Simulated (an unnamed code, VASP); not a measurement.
# ZrO2: VASP beside the unnamed code

The input POSCAR:

```
ZrO2
1.0
    0.0000000000      2.6210595283      2.4683764489
    2.6210595283      0.0000000000      2.4683764489
    2.6210595283      2.6210595283      0.0000000000
Zr O
1 2
Direct
    0.0000000000      0.0000000000      0.0000000000
    0.2500000000      0.2500000000      0.2500000000
    0.7500000000      0.7500000000      0.7500000000
```

Contents of INCAR.step1:

```
PREC = Accurate
ENCUT = 660
ISMEAR = 0
SIGMA = 0.05
LREAL = False
LASPH = True
NELM = 120
NBANDS = 19
GGA = PE
ALGO = Normal
EDIFF = 1E-5
LWAVE = True
LCHARG = False
GGA_COMPAT = False
```

File INCAR.step2:

```
PREC = Accurate
ENCUT = 660
EDIFF = 1E-6
ISMEAR = 0
SIGMA = 0.05
LREAL = False
LASPH = True
NELM = 120
ALGO = Normal
ISIF = 2
LWAVE = False
LCHARG = False
METAGGA = R2SCAN
LMIXTAU = True
NBANDS = 19
ISTART = 1
GGA_COMPAT = False
```

File KPOINTS:

```
Automatic mesh
0
Gamma
  8 8 8
```

Input for the unnamed code:

```yaml
crystal:
  lattice:
    - [0.0, 2.6210595283, 2.4683764489]
    - [2.6210595283, 0.0, 2.4683764489]
    - [2.6210595283, 2.6210595283, 0.0]
  atoms:
    - { symbol: Zr, position: [0.0, 0.0, 0.0] }
    - { symbol: O, position: [0.25, 0.25, 0.25] }
    - { symbol: O, position: [0.75, 0.75, 0.75] }
basis:
  ecutwfc: 500
kpoints:
  mp_grid: { grid: [8, 8, 8] }
hamiltonian:
  xc: r2scan
scf:
  occupations: { method: gaussian, width: 0.05 }
output:
  forces: true
  stress: true
  eigenvalues: true
```

Change from the starting cell: strain +0.030 along x and y, -0.030 along z, atoms carried along.

Alike in both runs: task single point; functional r2SCAN; k mesh 8 × 8 × 8; occupations gaussian, width 0.05 eV; no spin polarisation.

```csv
,VASP,unnamed code
version,VASP 6.6.1,unnamed code
potentials or method,"VASP PAW PBE potentials, release 64 (Zr_sv, O), cutoff 660 eV","scalar-relativistic, plane waves, PAW"
valence electrons in the cell,24,24
```

|  | VASP | unnamed code | unnamed code less VASP |
| --- | --- | --- | --- |
| gap on the k mesh at the Fermi level (eV) | 3.03 | 3.05 | +0.013 |
| least direct gap on the mesh (eV) | 3.50 | 3.51 | +0.012 |
| pressure (GPa) | -6.8 | -6.8 | +0.03 |
| traceless stress, the component that is largest in VASP (GPa) | 17.67 | 17.69 | +0.021 |

VASP's potentials were made for PBE, not for r2SCAN. The functional is the same, so the differences come from potentials, cutoffs and numerics.

Time and hardware:

- unnamed code: 5.3 s of wall time on 2 threads of an Intel Xeon at 2.5 GHz (Skylake/Cascade Lake), started by `dft run input.yaml --threads 2 --pin off --max-ram 5120MiB --backend cpu --events-out ev --progress --plain --runs-dir out`.

Each run was timed once on a host shared with other jobs, which can slow it. A time includes anything else that the run computed. The unnamed code was a development build.
